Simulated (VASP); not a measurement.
# W (R-3m) in VASP: relaxation of cell and atoms with r2SCAN

Aim: the relaxation of cell and atoms of W with r2SCAN.

Everything below comes from runs of VASP 6.6.1. Logs are shortened: lines on timing, memory, paths and dates and some standing lists are left out, and cuts for length are marked.

### Step 1. The cell of the first run

It takes space group R-3m (No. 166, trigonal). Conventional cell: a = 2.756 Å, b = 2.756 Å, c = 7.439 Å, α = 90.00°, β = 90.00°, γ = 120.00°. Within 3.6 Å of W (site symmetry -3m) lie 12 W at 2.76 to 2.95 Å.

### Step 2. Relaxation of cell and atoms, r2SCAN

POSCAR reads:

```
W
1.0
    2.7557021180      0.0000000000      0.0000000000
   -1.3778510590      2.3865080394      0.0000000000
    0.0000000000      0.0000000000      7.4394688411
W
3
Direct
    0.0000000000      0.0000000000      0.0000000000
    0.3333333333      0.6666666667      0.3333333333
    0.6666666667      0.3333333333      0.6666666667
```

INCAR.step1 reads:

```
SYSTEM = W
PREC     = Accurate       ! precision mode
ENCUT    = 550            ! plane-wave cutoff, eV
ISMEAR   = 0              ! smearing method
SIGMA    = 0.1            ! smearing width, eV
LREAL    = .FALSE.        ! projectors in reciprocal space
LASPH    = .TRUE.         ! aspherical terms in the spheres
NELM     = 120            ! most SCF steps
GGA      = PE             ! functional
ALGO     = Normal         ! electronic algorithm
EDIFF    = 1E-5           ! SCF threshold, eV
LWAVE    = .TRUE.         ! write WAVECAR
LCHARG   = .FALSE.        ! write CHGCAR
GGA_COMPAT= .FALSE.      
IBRION   = 2              ! ionic algorithm
ISIF     = 3              ! what is computed and relaxed
EDIFFG   = -0.005         ! ionic threshold
NELMIN   = 4            
NSW      = 100            ! ionic steps
KPAR     = 4
```

INCAR.step2 reads:

```
SYSTEM = W
PREC     = Accurate       ! precision mode
ENCUT    = 550            ! plane-wave cutoff, eV
EDIFF    = 1E-7           ! SCF threshold, eV
ISMEAR   = 0              ! smearing method
SIGMA    = 0.1            ! smearing width, eV
LREAL    = .FALSE.        ! projectors in reciprocal space
LASPH    = .TRUE.         ! aspherical terms in the spheres
NELM     = 120            ! most SCF steps
ALGO     = Normal         ! electronic algorithm
ISIF     = 3              ! what is computed and relaxed
LWAVE    = .FALSE.        ! write WAVECAR
LCHARG   = .FALSE.        ! write CHGCAR
METAGGA  = R2SCAN         ! meta-GGA
LMIXTAU  = .TRUE.       
IBRION   = 2              ! ionic algorithm
NSW      = 65             ! ionic steps
EDIFFG   = -0.01          ! ionic threshold
ISTART   = 1            
GGA_COMPAT= .FALSE.      
NELMIN   = 4            
KPAR     = 4
```

KPOINTS reads:

```
regular mesh
0
G
  18 18 7
  0 0 0
```

Potentials or basis: VASP PAW PBE potentials, release 64 (W_sv).

On the command line:

```console
$ cat potpaw_PBE.64/W_sv/POTCAR > POTCAR
$ cp INCAR.step1 INCAR
$ mpirun -np 4 vasp_std > vasp.out
$ cp INCAR.step2 INCAR
$ mpirun -np 4 vasp_std > vasp.out
```

OUTCAR:

```text
SYSTEM = W
   PREC = Accurate
   ENCUT = 550
   EDIFF = 1E-7
   ISMEAR = 0
   LREAL = .FALSE.
   LASPH = .TRUE.
   NELM = 120
   ISIF = 3
   METAGGA = R2SCAN
   IBRION = 2
   NSW = 65
   EDIFFG = -0.01
   ISTART = 1
   NELMIN = 4

 ion  position               nearest neighbor table
   1  0.000  0.000  0.000-   2 2.95   3 2.95   2 2.95   3 2.95   3 2.95   2 2.95
   2  0.333  0.667  0.333-   1 2.95   1 2.95   1 2.95   3 2.95   3 2.95   3 2.95
   3  0.667  0.333  0.667-   1 2.95   1 2.95   1 2.95   2 2.95   2 2.95   2 2.95

  LATTYP: Found a hexagonal cell.
 ALAT       =     2.7557021180
 C/A-ratio  =     2.6996636511

  Lattice vectors:

 A1 = (   2.7557021180,   0.0000000000,   0.0000000000)
 A2 = (  -1.3778510590,   2.3865080394,   0.0000000000)
 A3 = (   0.0000000000,   0.0000000000,   7.4394688411)

Analysis of symmetry for initial positions (statically):
=====================================================================
 Subroutine PRICEL returns following result:

  LATTYP: Found a trigonal (rhomboedric) cell.
 ALAT       =     2.9463231156
 COS(alpha) =     0.5626050161

  Lattice vectors:

 A1 = (   1.3778510589,  -0.7955026797,   2.4798229468)
 A2 = (  -0.0000000001,   1.5910053597,   2.4798229468)
 A3 = (  -1.3778510587,  -0.7955026800,   2.4798229475)

   3 primitive cells build up your supercell.

 Routine SETGRP: Setting up the symmetry group for a
 hexagonal supercell.

 Subroutine GETGRP returns: Found 12 space group operations
 (whereof 12 operations were pure point group operations)
 out of a pool of 24 trial point group operations.

The static configuration has the point symmetry D_3d.

Analysis of symmetry for dynamics (positions and initial velocities):
=====================================================================
 Subroutine PRICEL returns following result:

  LATTYP: Found a trigonal (rhomboedric) cell.
 ALAT       =     2.9463231156
 COS(alpha) =     0.5626050161

  Lattice vectors:

 A1 = (   1.3778510589,  -0.7955026797,   2.4798229468)
 A2 = (  -0.0000000001,   1.5910053597,   2.4798229468)
 A3 = (  -1.3778510587,  -0.7955026800,   2.4798229475)

   3 primitive cells build up your supercell.

 Routine SETGRP: Setting up the symmetry group for a
 hexagonal supercell.

 Subroutine GETGRP returns: Found 12 space group operations
 (whereof 12 operations were pure point group operations)
 out of a pool of 24 trial point group operations.

The dynamic configuration has the point symmetry D_3d.

 Subroutine INISYM returns: Found 12 space group operations
 (whereof 12 operations are pure point group operations),
 and found     3 'primitive' translations

----------------------------------------------------------------------------------------

                                     Primitive cell

  volume of cell :      16.3086

  direct lattice vectors                    reciprocal lattice vectors
     1.377851059 -0.795502680  2.479822947     0.362883925 -0.209511132  0.134418199
    -0.000000000  1.591005360  2.479822947     0.000000000  0.419022263  0.134418199
    -1.377851059 -0.795502680  2.479822948    -0.362883925 -0.209511132  0.134418199

  length of vectors
     2.946323116  2.946323116  2.946323116     0.440054439  0.440054439  0.440054439

  position of ions in fractional coordinates (direct lattice)
     0.000000000  0.000000000  0.000000000

  ion indices of the primitive-cell ions
   primitive index   ion index
                 1           1

----------------------------------------------------------------------------------------

 KPOINTS: regular mesh

Automatic generation of k-mesh.
 Grid dimensions read from file:
 generate k-points for:   18   18    7

 Generating k-lattice:

  Cartesian coordinates                     Fractional coordinates (reciprocal lattice)
     0.020160218  0.011639507  0.000000000     0.055555556 -0.000000000  0.000000000
     0.000000000  0.023279015  0.000000000     0.000000000  0.055555556  0.000000000
     0.000000000  0.000000000  0.019202600     0.000000000  0.000000000  0.142857143

  Length of vectors
     0.023279015  0.023279015  0.019202600

  Shift w.r.t. Gamma in fractional coordinates (k-lattice)
     0.000000000  0.000000000  0.000000000

 Subroutine IBZKPT returns following result:
 ===========================================

 Found    229 irreducible k-points:

 Following reciprocal coordinates:
            Coordinates               Weight
  0.000000  0.000000  0.000000      1.000000
  0.055556  0.000000  0.000000      6.000000
  0.111111  0.000000  0.000000      6.000000
  0.166667  0.000000  0.000000      6.000000
  0.222222  0.000000  0.000000      6.000000
  0.277778  0.000000  0.000000      6.000000
[... 16 lines left out ...]
  0.333333  0.111111  0.000000     12.000000
  0.388889  0.111111  0.000000     12.000000
 [... further k-points ...]
   k-points           NKPTS =    229   k-points in BZ     NKDIM =    229   number of bands    NBANDS=     25
   number of dos      NEDOS =    301   number of ions     NIONS =      3
   total plane-waves  NPLWV =  34560
   dimension x,y,z NGX =    24 NGY =   24 NGZ =   60
   dimension x,y,z NGXF=    48 NGYF=   48 NGZF=  120
   ions per type =               3
   NGX,Y,Z   is equivalent  to a cutoff of  14.48, 14.48, 13.41 a.u.
   NGXF,Y,Z  is equivalent  to a cutoff of  28.96, 28.96, 26.82 a.u.
 SYSTEM =  W
   PREC   = accura    normal or accurate (medium, high low for compatibility)
   ISTART =      1    job   : 0-new  1-cont  2-samecut
   ICHARG =      0    charge: 1-file 2-atom 10-const
   ISPIN  =      1    spin polarized calculation?
   LNONCOLLINEAR =      F non collinear calculations
   LSORBIT =      F    spin-orbit coupling
   LASPH  =      T    aspherical Exc in radial PAW
   ENCUT  =  550.0 eV  40.42 Ry    6.36 a.u.   5.27  5.27 14.23*2*pi/ulx,y,z
   NELM   =    120;   NELMIN=  4; NELMDL=  0     # of ELM steps
   EDIFF  = 0.1E-06   stopping-criterion for ELM
   LREAL  =      F    real-space projection
   EDIFFG = -.1E-01   stopping-criterion for IOM
   NSW    =     65    number of steps for IOM
   IBRION =      2    ionic relax: 0-MD 1-quasi-New 2-CG
   NFREE  =      1    steps in history (QN), initial steepest desc. (CG)
   ISIF   =      3    stress and relaxation
   ISYM   =      2    0-nonsym 1-usesym 2-fastsym
   POTIM  = 0.5000    time-step for ionic-motion
   TEBEG  =    0.0;   TEEND  =   0.0 temperature during run
   PSTRESS=    0.0 pullay stress
   NELECT =      42.0000    total number of electrons
   NUPDOWN=      -1.0000    fix difference up-down
   EMIN   =  10.00;   EMAX   =-10.00  energy-range for DOS
   EFERMI =   0.00;   METHOD = LEGACY
   ISMEAR =     0;   SIGMA  =   0.10  broadening in eV -4-tet -1-fermi 0-gaus
   EFERMI_NEDOS =   21; number of points for ismear=-14 and -15
   IALGO  =     38    algorithm
   IMIX   =      4    mixing-type and parameters
     AMIX     =   0.40;   BMIX     =  1.00
     AMIX_MAG =   1.60;   BMIX_MAG =  1.00
  volume/ion in A,a.u.               =      16.31       110.06
  Fermi-wavevector in a.u.,A,eV,Ry     =   1.555890  2.940206 32.936898  2.420794
  Thomas-Fermi vector in A             =   2.659765
   LORBIT       =      0    0 simple, 1 ext, 2 COOP (PROOUT), +10 PAW based schemes
   METAGGA = R2SCAN    functional components
   LHFCALC =     F    Hartree Fock is set to
   AEXX    =    0.0000 exact exchange contribution
   IVDW    =     0    specifies the selected vdW correction
   LEPSILON=     F    determine dielectric tensor
   LRPA    =     F    only Hartree local field effects (RPA)
 conjugate gradient relaxation of ions
 non-spin polarized calculation
 Gauss-broadening in eV      SIGMA  =   0.10
  energy-cutoff  :      550.00
  volume of cell :       48.93
 maximum number of plane-waves:      1456
 NGX is ok and might be reduce to    24

--------------------------------------- Ionic step        1  -------------------------------------------

 number of electron      41.9999999 magnetization

 Free energy of the ion-electron system (eV)
  ---------------------------------------------------
  ext. energy  EPLUGINS =         0.00000000
  ---------------------------------------------------
  free energy    TOTEN  =      -152.45751266 eV

  energy without entropy =     -152.44788369  energy(sigma->0) =     -152.45269817

------------------------ aborting loop because EDIFF is reached ----------------------------------------

  FORCE on cell =-STRESS in cart. coord.  units (eV):
  Direction    XX          YY          ZZ          XY          YZ          ZX
  --------------------------------------------------------------------------------------
  -------------------------------------------------------------------------------------
  Total        1.1438855      1.1438855     -1.1161722      0.0000000      0.0000000      0.0000000
  in kB       37.4589880     37.4589880    -36.5514574      0.0000000      0.0000000      0.0000000
  external PRESSURE =      12.7888395 kB  Pullay stress =       0.0000000 kB
[... 244 lines left out ...]
  energy  without entropy=     -152.4598554563  energy(sigma->0) =     -152.46606034

--------------------------------------- Ionic step        8  -------------------------------------------

 number of electron      42.0000002 magnetization

 Free energy of the ion-electron system (eV)
  ---------------------------------------------------
  ext. energy  EPLUGINS =         0.00000000
  ---------------------------------------------------
  free energy    TOTEN  =      -152.47227523 eV

  energy without entropy =     -152.45996590  energy(sigma->0) =     -152.46612057

 E-fermi :  10.5332     XC(G=0): -14.7507

 val. band max:       10.5324877515   @ k =   0.5000   0.0000   0.2857
 cond. band min:      10.5339097746   @ k =  -0.2222   0.5000   0.2857
 fundamental gap:      0.0014220231
 Fermi energy:        10.5332171753

 k-point     1 :       0.0000    0.0000    0.0000
  band No.  band energies     occupation
      1     -65.1994      2.00000
      2     -65.1342      2.00000
      3     -65.1342      2.00000
      4     -29.0742      2.00000
      5     -29.0742      2.00000
      6     -28.2951      2.00000
[... 661 lines left out ...]
     24      14.1795      0.00000
     25      14.5743      0.00000

 [... further k-points ...]

------------------------ aborting loop because EDIFF is reached ----------------------------------------

  FORCE on cell =-STRESS in cart. coord.  units (eV):
  Direction    XX          YY          ZZ          XY          YZ          ZX
  --------------------------------------------------------------------------------------
  -------------------------------------------------------------------------------------
  Total        0.0077174      0.0077174      0.0106433      0.0000000      0.0000000      0.0000000
  in kB        0.2523955      0.2523955      0.3480841      0.0000000      0.0000000      0.0000000
  external PRESSURE =       0.2842917 kB  Pullay stress =       0.0000000 kB
[... 18 lines left out ...]
  FREE ENERGIE OF THE ION-ELECTRON SYSTEM (eV)
  ---------------------------------------------------
  free  energy   TOTEN  =      -152.4722752340 eV

  energy  without entropy=     -152.4599658978  energy(sigma->0) =     -152.46612057

 reached required accuracy - stopping structural energy minimisation
```

Wall time 30 min (4 MPI ranks of Intel Xeon Platinum 8488C (Sapphire Rapids), shared host); peak memory 0.37 GiB.

What came out:

| Property | Result |
| --- | --- |
| Free energy | -152.4723 eV |
| Relaxed volume | 16.33 Å³/atom |
| Relaxed cell | a = 2.776 Å, b = 2.776 Å, c = 7.341 Å, α = 90.00°, β = 90.00°, γ = 120.00° |
| Space group after relaxing (to 0.1 Å) | R-3m (No. 166) |
| Energy gained by relaxing | 4.9 meV/atom |
| Ionic steps | 8 |
| Pressure after relaxing | 0.0 GPa |
| Band gap on the k mesh | zero (bands 21 and 22 overlap by 1.41 eV) |

Step by step:
```
step  energy change (eV)  largest force (eV/Å)  pressure (GPa)  volume (Å³)
   1              0.0000                0.0000            1.28        48.93
   2              0.0059                0.0000           -5.36        49.83
   3             -0.0124                0.0000           -1.72        49.31
   4             -0.0074                0.0000            3.43        48.41
   5             -0.0148                0.0000            0.06        48.99
   6             -0.0148                0.0000            0.09        48.98
   7             -0.0148                0.0000           -0.05        49.00
   8             -0.0148                0.0000            0.03        48.99
```

Final structure:
```cif
data_structure
_symmetry_space_group_name_H-M 'P 1'
_symmetry_Int_Tables_number 1
_cell_length_a 2.7759
_cell_length_b 2.7759
_cell_length_c 7.3409
_cell_angle_alpha 90.000
_cell_angle_beta 90.000
_cell_angle_gamma 120.000
_cell_volume 48.99
loop_
_atom_site_label
_atom_site_type_symbol
_atom_site_fract_x
_atom_site_fract_y
_atom_site_fract_z
_atom_site_occupancy
W1 W 0.00000 0.00000 0.00000 1
W2 W 0.33333 0.66667 0.33333 1
W3 W 0.66667 0.33333 0.66667 1
```

Levels at points of the mesh, in eV from the Fermi level:
| k point | band 18 | band 19 | band 20 | band 21 | band 22 | band 23 | band 24 | band 25 |
| --- | --- | --- | --- | --- | --- | --- | --- | --- |
| (0.00, 0.00, 0.00) | -1.72 | -0.36 | -0.36 | -0.36 | -0.36 | -0.30 | -0.30 | 2.82 |
| (0.50, 0.00, 0.00) | -2.59 | -0.93 | -0.93 | 0.74 | 0.74 | 2.95 | 5.00 | 5.70 |

Caveat: the PAW data sets were made with another functional, which shifts forces and pressure a little; spin-orbit coupling is left out, which moves the levels of the heavy elements.
